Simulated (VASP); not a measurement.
# Sr (I4/mmm) in VASP: further runs

Sr is run at these levels: LDA; tasks: single point.

Program: VASP 6.6.1. These are calculated values, not measurements. Logs are shortened: lines on timing, memory, paths and dates and some standing lists are left out, and cuts for length are marked.

## 1. The cell of the first run

Symmetry: I4/mmm, No. 139, tetragonal system. The conventional cell has a = 4.995 Å, b = 4.995 Å, c = 4.850 Å, α = 90.00°, β = 90.00°, γ = 90.00°. Sr (site symmetry 4/mmm) has 14 Sr at 4.28 to 5.00 Å within 5.6 Å.

## 2. Single point, LDA (strain +0.030 along x and y, +0.000 along z)

File INCAR:

```
ALGO = Fast
EDIFF = 1E-6
ENCUT = 520
ISIF = 2
ISMEAR = 0
LASPH = True
LCHARG = True
LELF = True
LREAL = False
LVHAR = True
LWAVE = False
NBANDS = 11
NELM = 100
PREC = Accurate
SIGMA = 0.15
```

File KPOINTS:

```
k-points
0
Gamma
  14 14 14
```

File POSCAR:

```
Sr
1.0
   -2.4977500000      2.4977500000      2.4250000000
    2.4977500000     -2.4977500000      2.4250000000
    2.4977500000      2.4977500000     -2.4250000000
Sr
1
Direct
    0.0000000000      0.0000000000      0.0000000000
```

Potentials or basis: VASP PAW LDA potentials, release 64 (Sr_sv).

Started as:

```bash
$ cat potpaw_LDA.64/Sr_sv/POTCAR > POTCAR
$ mpirun -np 1 vasp_std > vasp.out
```

OUTCAR:

```text
EDIFF = 1E-6
   ENCUT = 520
   ISIF = 2
   ISMEAR = 0
   LASPH = True
   LREAL = False
   NELM = 100
   PREC = Accurate

 ion  position               nearest neighbor table
   1  0.000  0.000  0.000-

  LATTYP: Found a body centered tetragonal cell.
 ALAT       =     4.9955000000
 C/A-ratio  =     0.9708737864

  Lattice vectors:

 A1 = (  -2.4977500000,   2.4977500000,   2.4250000000)
 A2 = (   2.4977500000,  -2.4977500000,   2.4250000000)
 A3 = (   2.4977500000,   2.4977500000,  -2.4250000000)

Analysis of symmetry for initial positions (statically):
=====================================================================
 Subroutine PRICEL returns:
 Original cell was already a primitive cell.

 Routine SETGRP: Setting up the symmetry group for a
 body centered tetragonal supercell.

 Subroutine GETGRP returns: Found 16 space group operations
 (whereof 16 operations were pure point group operations)
 out of a pool of 16 trial point group operations.

The static configuration has the point symmetry D_4h.

Analysis of symmetry for dynamics (positions and initial velocities):
=====================================================================
 Subroutine PRICEL returns:
 Original cell was already a primitive cell.

 Routine SETGRP: Setting up the symmetry group for a
 body centered tetragonal supercell.

 Subroutine GETGRP returns: Found 16 space group operations
 (whereof 16 operations were pure point group operations)
 out of a pool of 16 trial point group operations.

The dynamic configuration has the point symmetry D_4h.

 Subroutine INISYM returns: Found 16 space group operations
 (whereof 16 operations are pure point group operations),
 and found     1 'primitive' translations

----------------------------------------------------------------------------------------

                                     Primitive cell

  volume of cell :      60.5159

  direct lattice vectors                    reciprocal lattice vectors
    -2.497750000  2.497750000  2.425000000     0.000000000  0.200180162  0.206185567
     2.497750000 -2.497750000  2.425000000     0.200180162  0.000000000  0.206185567
     2.497750000  2.497750000 -2.425000000     0.200180162  0.200180162  0.000000000

  length of vectors
     4.284639439  4.284639439  4.284639439     0.287375339  0.287375339  0.283097500

  position of ions in fractional coordinates (direct lattice)
     0.000000000  0.000000000  0.000000000

  ion indices of the primitive-cell ions
   primitive index   ion index
                 1           1

----------------------------------------------------------------------------------------

 KPOINTS: k-points

Automatic generation of k-mesh.
 Grid dimensions read from file:
 generate k-points for:   14   14   14

 Generating k-lattice:

  Cartesian coordinates                     Fractional coordinates (reciprocal lattice)
     0.000000000  0.014298583  0.014727541     0.071428571 -0.000000000  0.000000000
     0.014298583  0.000000000  0.014727541    -0.000000000  0.071428571  0.000000000
     0.014298583  0.014298583  0.000000000     0.000000000  0.000000000  0.071428571

  Length of vectors
     0.020526810  0.020526810  0.020221250

  Shift w.r.t. Gamma in fractional coordinates (k-lattice)
     0.000000000  0.000000000  0.000000000

 Subroutine IBZKPT returns following result:
 ===========================================

 Found    244 irreducible k-points:

 Following reciprocal coordinates:
            Coordinates               Weight
  0.000000  0.000000  0.000000      1.000000
  0.071429  0.000000 -0.000000      8.000000
  0.142857  0.000000 -0.000000      8.000000
  0.214286  0.000000 -0.000000      8.000000
  0.285714  0.000000 -0.000000      8.000000
  0.357143  0.000000 -0.000000      8.000000
[... 16 lines left out ...]
  0.214286  0.142857  0.000000     16.000000
  0.285714  0.142857 -0.000000     16.000000
 [... further k-points ...]
   k-points           NKPTS =    244   k-points in BZ     NKDIM =    244   number of bands    NBANDS=     11
   number of dos      NEDOS =    301   number of ions     NIONS =      1
   total plane-waves  NPLWV =  32768
   dimension x,y,z NGX =    32 NGY =   32 NGZ =   32
   dimension x,y,z NGXF=    64 NGYF=   64 NGZF=   64
   ions per type =               1
   NGX,Y,Z   is equivalent  to a cutoff of  12.42, 12.42, 12.42 a.u.
   NGXF,Y,Z  is equivalent  to a cutoff of  24.83, 24.83, 24.83 a.u.
 SYSTEM =  unknown system
   PREC   = accura    normal or accurate (medium, high low for compatibility)
   ISTART =      0    job   : 0-new  1-cont  2-samecut
   ICHARG =      2    charge: 1-file 2-atom 10-const
   ISPIN  =      1    spin polarized calculation?
   LNONCOLLINEAR =      F non collinear calculations
   LSORBIT =      F    spin-orbit coupling
   LASPH  =      T    aspherical Exc in radial PAW
   ENCUT  =  520.0 eV  38.22 Ry    6.18 a.u.   7.97  7.97  7.97*2*pi/ulx,y,z
   NELM   =    100;   NELMIN=  2; NELMDL= -5     # of ELM steps
   EDIFF  = 0.1E-05   stopping-criterion for ELM
   LREAL  =      F    real-space projection
   EDIFFG = 0.1E-04   stopping-criterion for IOM
   NSW    =      0    number of steps for IOM
   IBRION =     -1    ionic relax: 0-MD 1-quasi-New 2-CG
   NFREE  =      0    steps in history (QN), initial steepest desc. (CG)
   ISIF   =      2    stress and relaxation
   ISYM   =      2    0-nonsym 1-usesym 2-fastsym
   POTIM  = 0.5000    time-step for ionic-motion
   TEBEG  =    0.0;   TEEND  =   0.0 temperature during run
   PSTRESS=    0.0 pullay stress
   NELECT =      10.0000    total number of electrons
   NUPDOWN=      -1.0000    fix difference up-down
   EMIN   =  10.00;   EMAX   =-10.00  energy-range for DOS
   EFERMI =   0.00;   METHOD = LEGACY
   ISMEAR =     0;   SIGMA  =   0.15  broadening in eV -4-tet -1-fermi 0-gaus
   EFERMI_NEDOS =   21; number of points for ismear=-14 and -15
   IALGO  =     68    algorithm
   IMIX   =      4    mixing-type and parameters
     AMIX     =   0.40;   BMIX     =  1.00
     AMIX_MAG =   1.60;   BMIX_MAG =  1.00
  volume/ion in A,a.u.               =      60.52       408.38
  Fermi-wavevector in a.u.,A,eV,Ry     =   0.898362  1.697659 10.980652  0.807055
  Thomas-Fermi vector in A             =   2.021062
   LORBIT       =      0    0 simple, 1 ext, 2 COOP (PROOUT), +10 PAW based schemes
   GGA     = CA    functional components
   LHFCALC =     F    Hartree Fock is set to
   AEXX    =    0.0000 exact exchange contribution
   IVDW    =     0    specifies the selected vdW correction
   LEPSILON=     F    determine dielectric tensor
   LRPA    =     F    only Hartree local field effects (RPA)
 non-spin polarized calculation
 RMM-DIIS sequential band-by-band and
 Gauss-broadening in eV      SIGMA  =   0.15
  energy-cutoff  :      520.00
  volume of cell :       60.52
 maximum number of plane-waves:      1654
   NGX = 15   NGY = 15   NGZ = 15

 number of electron      10.0000000 magnetization

 Free energy of the ion-electron system (eV)
  ---------------------------------------------------
  ext. energy  EPLUGINS =         0.00000000
  ---------------------------------------------------
  free energy    TOTEN  =        -1.80113443 eV

  energy without entropy =       -1.78599093  energy(sigma->0) =       -1.79356268

 E-fermi :   1.1345     XC(G=0):  -7.2632

 val. band max:        1.1252628048   @ k =   0.5000   0.5000   0.4286
 cond. band min:       1.1412906385   @ k =   0.5000   0.5000   0.2143
 fundamental gap:      0.0160278337
 Fermi energy:         1.1345101222

 k-point     1 :       0.0000    0.0000    0.0000
  band No.  band energies     occupation
      1     -35.5427      2.00000
      2     -17.5380      2.00000
      3     -17.5362      2.00000
      4     -17.5362      2.00000
      5      -2.3974      2.00000
      6       3.1495      0.00000
      7       3.3053      0.00000
      8       3.3053      0.00000
      9       4.3718      0.00000
     10       4.5884      0.00000
     11       8.8287      0.00000

 k-point     2 :       0.0714    0.0000   -0.0000
  band No.  band energies     occupation
      1     -35.5422      2.00000
      2     -17.5445      2.00000
      3     -17.5387      2.00000
      4     -17.5370      2.00000
      5      -2.3164      2.00000
      6       3.1270      0.00000
      7       3.2588      0.00000
      8       3.3331      0.00000
      9       4.3421      0.00000
     10       4.5168      0.00000
     11       8.9722      0.00000

 k-point     3 :       0.1429    0.0000   -0.0000
  band No.  band energies     occupation
      1     -35.5408      2.00000
      2     -17.5648      2.00000
      3     -17.5457      2.00000
      4     -17.5372      2.00000
      5      -2.0783      2.00000
      6       2.9697      0.00000
      7       3.0654      0.00000
      8       3.5333      0.00000
      9       4.2608      0.00000
     10       4.4610      0.00000
     11       9.0966      0.00000

 k-point     4 :       0.2143    0.0000   -0.0000
  band No.  band energies     occupation
      1     -35.5388      2.00000
      2     -17.5939      2.00000
      3     -17.5559      2.00000
      4     -17.5374      2.00000
      5      -1.6984      2.00000
      6       2.6996      0.00000
      7       2.7435      0.00000
      8       3.8943      0.00000
      9       4.2663      0.00000
     10       4.4836      0.00000
     11       8.7133      0.00000
[... 239 lines left out ...]
 k-point    22 :       0.1429    0.1429   -0.0000
  band No.  band energies     occupation
      1     -35.5377      2.00000
      2     -17.6075      2.00000
      3     -17.5563      2.00000
      4     -17.5448      2.00000
      5      -1.4684      2.00000
      6       2.5482      0.00000
      7       2.6113      0.00000
      8       4.0878      0.00000
      9       4.1075      0.00000
     10       4.6837      0.00000
     11       8.3206      0.00000

 k-point    23 :       0.2143    0.1429    0.0000
  band No.  band energies     occupation
      1     -35.5357      2.00000
      2     -17.6323      2.00000
      3     -17.5685      2.00000
      4     -17.5467      2.00000
      5      -0.9811      2.00000
      6       2.1843      0.00000
      7       2.4012      0.00000
      8       4.1336      0.00000
      9       4.5439      0.00000
     10       4.8214      0.00000
     11       7.3491      0.00000

 k-point    24 :       0.2857    0.1429   -0.0000
  band No.  band energies     occupation
      1     -35.5339      2.00000
      2     -17.6533      2.00000
      3     -17.5815      2.00000
      4     -17.5474      2.00000
      5      -0.4251      2.00000
      6       1.8167      0.00000
      7       2.2322      0.00000
      8       4.2058      0.00000
      9       4.8722      0.00000
     10       5.0743      0.00000
     11       6.5745      0.00000

 [... further k-points ...]

------------------------ aborting loop because EDIFF is reached ----------------------------------------

  FORCE on cell =-STRESS in cart. coord.  units (eV):
  Direction    XX          YY          ZZ          XY          YZ          ZX
  --------------------------------------------------------------------------------------
  -------------------------------------------------------------------------------------
  Total       -0.8208161     -0.8208161     -0.8127927      0.0000000      0.0000000      0.0000000
  in kB      -21.7313534    -21.7313534    -21.5189324      0.0000000      0.0000000      0.0000000
  external PRESSURE =     -21.6605464 kB  Pullay stress =       0.0000000 kB

 VOLUME and BASIS-vectors are now :
 -----------------------------------------------------------------------------
  energy-cutoff  :      520.00
  volume of cell :       60.52
      direct lattice vectors                 reciprocal lattice vectors
    -2.497750000  2.497750000  2.425000000     0.000000000  0.200180162  0.206185567
     2.497750000 -2.497750000  2.425000000     0.200180162  0.000000000  0.206185567
     2.497750000  2.497750000 -2.425000000     0.200180162  0.200180162  0.000000000

 POSITION                                       TOTAL-FORCE (eV/Angst)
 -----------------------------------------------------------------------------------
      0.00000      0.00000      0.00000        -0.000000      0.000000      0.000000
 -----------------------------------------------------------------------------------
    total drift:                                0.000000      0.000000     -0.000000

  FREE ENERGIE OF THE ION-ELECTRON SYSTEM (eV)
  ---------------------------------------------------
  free  energy   TOTEN  =        -1.8011344333 eV

  energy  without entropy=       -1.7859909274  energy(sigma->0) =       -1.79356268
```

It took 2.3 min on 1 thread of Intel Xeon Platinum 8488C (Sapphire Rapids), shared host; peak memory 0.27 GiB.

What came out:

| Item | Value |
| --- | --- |
| Free energy | -1.8011 eV |
| Pressure | -2.2 GPa |
| Band gap on the k mesh | zero (bands 5 and 6 overlap by 0.25 eV) |

Caveat: the cell differs from its parent crystal (strain +0.030 along x and y, +0.000 along z).

## 3. Single point, LDA (strain +0.015 along x and y, +0.030 along z)

File INCAR:

```
SYSTEM = Sr
  PREC = Accurate
  ENCUT = 520
  EDIFF = 1E-7
  ISMEAR = 0
  SIGMA = 0.15
  LREAL = .FALSE.
  LASPH = .TRUE.
  NELM = 80
  ALGO = Fast
  ISIF = 2
  LWAVE = .FALSE.
  LCHARG = .FALSE.
  NBANDS = 11
```

File KPOINTS:

```
regular mesh
0
G
  14 14 14
  0 0 0
```

File POSCAR:

```
Sr
1.0
   -2.4613750000      2.4613750000      2.4977500000
    2.4613750000     -2.4613750000      2.4977500000
    2.4613750000      2.4613750000     -2.4977500000
Sr
1
Direct
    0.0000000000      0.0000000000      0.0000000000
```

Potentials or basis: VASP PAW LDA potentials, release 64 (Sr_sv).

Started as:

```bash
$ cat potpaw_LDA.64/Sr_sv/POTCAR > POTCAR
$ mpirun -np 1 vasp_std > vasp.out
```

OUTCAR:

```text
SYSTEM = Sr
   PREC = Accurate
   ENCUT = 520
   EDIFF = 1E-7
   ISMEAR = 0
   LREAL = .FALSE.
   LASPH = .TRUE.
   NELM = 80
   ISIF = 2

 ion  position               nearest neighbor table
   1  0.000  0.000  0.000-

  LATTYP: Found a body centered tetragonal cell.
 ALAT       =     4.9227500000
 C/A-ratio  =     1.0147783251

  Lattice vectors:

 A1 = (  -2.4613750000,   2.4613750000,   2.4977500000)
 A2 = (   2.4613750000,  -2.4613750000,   2.4977500000)
 A3 = (   2.4613750000,   2.4613750000,  -2.4977500000)

Analysis of symmetry for initial positions (statically):
=====================================================================
 Subroutine PRICEL returns:
 Original cell was already a primitive cell.

 Routine SETGRP: Setting up the symmetry group for a
 body centered tetragonal supercell.

 Subroutine GETGRP returns: Found 16 space group operations
 (whereof 16 operations were pure point group operations)
 out of a pool of 16 trial point group operations.

The static configuration has the point symmetry D_4h.

Analysis of symmetry for dynamics (positions and initial velocities):
[... 167 lines left out ...]
      1     -35.5429      2.00000
      2     -17.5375      2.00000
      3     -17.5375      2.00000
      4     -17.5366      2.00000
      5      -2.3975      2.00000
      6       3.2253      0.00000
      7       3.2253      0.00000
      8       3.3003      0.00000
      9       4.4293      0.00000
     10       4.5339      0.00000
     11       8.8307      0.00000
[... 309 lines left out ...]
 k-point    24 :       0.2857    0.1429    0.0000
  band No.  band energies     occupation
      1     -35.5343      2.00000
      2     -17.6523      2.00000
      3     -17.5824      2.00000
      4     -17.5453      2.00000
      5      -0.4718      2.00000
      6       1.8030      0.00000
      7       2.2936      0.00000
      8       4.1993      0.00000
      9       4.7077      0.00000
     10       5.1542      0.00000
     11       6.5844      0.00000

 [... further k-points ...]

------------------------ aborting loop because EDIFF is reached ----------------------------------------

  FORCE on cell =-STRESS in cart. coord.  units (eV):
  Direction    XX          YY          ZZ          XY          YZ          ZX
  --------------------------------------------------------------------------------------
  -------------------------------------------------------------------------------------
  Total       -0.8205614     -0.8205614     -0.8207428      0.0000000      0.0000000      0.0000000
  in kB      -21.7198649    -21.7198649    -21.7246665      0.0000000      0.0000000      0.0000000
  external PRESSURE =     -21.7214654 kB  Pullay stress =       0.0000000 kB

 VOLUME and BASIS-vectors are now :
 -----------------------------------------------------------------------------
  energy-cutoff  :      520.00
  volume of cell :       60.53
      direct lattice vectors                 reciprocal lattice vectors
    -2.461375000  2.461375000  2.497750000     0.000000000  0.203138490  0.200180162
     2.461375000 -2.461375000  2.497750000     0.203138490  0.000000000  0.200180162
     2.461375000  2.461375000 -2.497750000     0.203138490  0.203138490  0.000000000

 POSITION                                       TOTAL-FORCE (eV/Angst)
 -----------------------------------------------------------------------------------
      0.00000      0.00000      0.00000         0.000000      0.000000     -0.000000
 -----------------------------------------------------------------------------------
    total drift:                                0.000000      0.000000     -0.000000

  FREE ENERGIE OF THE ION-ELECTRON SYSTEM (eV)
  ---------------------------------------------------
  free  energy   TOTEN  =        -1.8010127086 eV

  energy  without entropy=       -1.7858497893  energy(sigma->0) =       -1.79343125
```

OSZICAR:

```text
N       E                     dE             d eps       ncg     rms          rms(c)
DAV:   1     0.372887287296E+02    0.37289E+02   -0.46643E+03  5376   0.773E+02
DAV:   2     0.498129126083E-02   -0.37284E+02   -0.36680E+02  6255   0.155E+02
DAV:   3    -0.171508364129E+01   -0.17201E+01   -0.16953E+01  8055   0.244E+01
DAV:   4    -0.179797359079E+01   -0.82890E-01   -0.82660E-01  7097   0.481E+00
DAV:   5    -0.179971780843E+01   -0.17442E-02   -0.17441E-02  7645   0.582E-01    0.101E+01
RMM:   6    -0.180052760008E+01   -0.80979E-03   -0.61148E-03  5656   0.971E-01    0.561E+00
RMM:   7    -0.180078940901E+01   -0.26181E-03   -0.11383E-02  6039   0.136E+00    0.297E-01
RMM:   8    -0.180089264672E+01   -0.10324E-03   -0.32904E-03  7318   0.413E-01    0.605E-02
RMM:   9    -0.180098805690E+01   -0.95410E-04   -0.72068E-04  8580   0.122E-01    0.562E-02
RMM:  10    -0.180100643001E+01   -0.18373E-04   -0.99912E-05  8177   0.592E-02    0.840E-02
RMM:  11    -0.180101192292E+01   -0.54929E-05   -0.42481E-05  8558   0.338E-02    0.113E-02
RMM:  12    -0.180101253455E+01   -0.61163E-06   -0.60244E-06  8747   0.113E-02    0.419E-03
RMM:  13    -0.180101264141E+01   -0.10686E-06   -0.16443E-06  7886   0.505E-03    0.183E-03
RMM:  14    -0.180101270858E+01   -0.67168E-07   -0.55951E-07  6287   0.269E-03
   1 F= -.18010127E+01 E0= -.17934312E+01  d E =-.151629E-01
```

stdout:

```text
POSCAR found type information on POSCAR Sr
 POSCAR found :  1 types and       1 ions
 scaLAPACK will be used
 LDA part: xc-table for (Slater(with rela. corr.)+CA(PZ))
 , standard interpolation
 POSCAR, INCAR and KPOINTS ok, starting setup
 FFT: planning ... GRIDC
 FFT: planning ... GRID_SOFT
 FFT: planning ... GRID
 WAVECAR not read
 entering main loop
WARNING in EDDRMM: call to ZHEGV failed, returncode =   8  4      5
WARNING in EDDRMM: call to ZHEGV failed, returncode =   8  4      5
WARNING in EDDRMM: call to ZHEGV failed, returncode =   6  3      9
WARNING in EDDRMM: call to ZHEGV failed, returncode =   6  3      7
WARNING in EDDRMM: call to ZHEGV failed, returncode =   8  4      5
WARNING in EDDRMM: call to ZHEGV failed, returncode =   8  4      5
WARNING in EDDRMM: call to ZHEGV failed, returncode =   6  3      7
WARNING in EDDRMM: call to ZHEGV failed, returncode =   6  3      6
WARNING in EDDRMM: call to ZHEGV failed, returncode =   6  3      7
WARNING in EDDRMM: call to ZHEGV failed, returncode =   6  3      5
```

Run time: 1.7 min. Hardware: 1 thread of Intel Xeon Platinum 8488C (Sapphire Rapids), shared host; peak memory 0.27 GiB.

What came out:

- Free energy: -1.8010 eV
- Pressure: -2.2 GPa
- Band gap on the k mesh: zero (bands 5 and 6 overlap by 0.27 eV)

Caveat: the cell differs from its parent crystal (strain +0.015 along x and y, +0.030 along z).
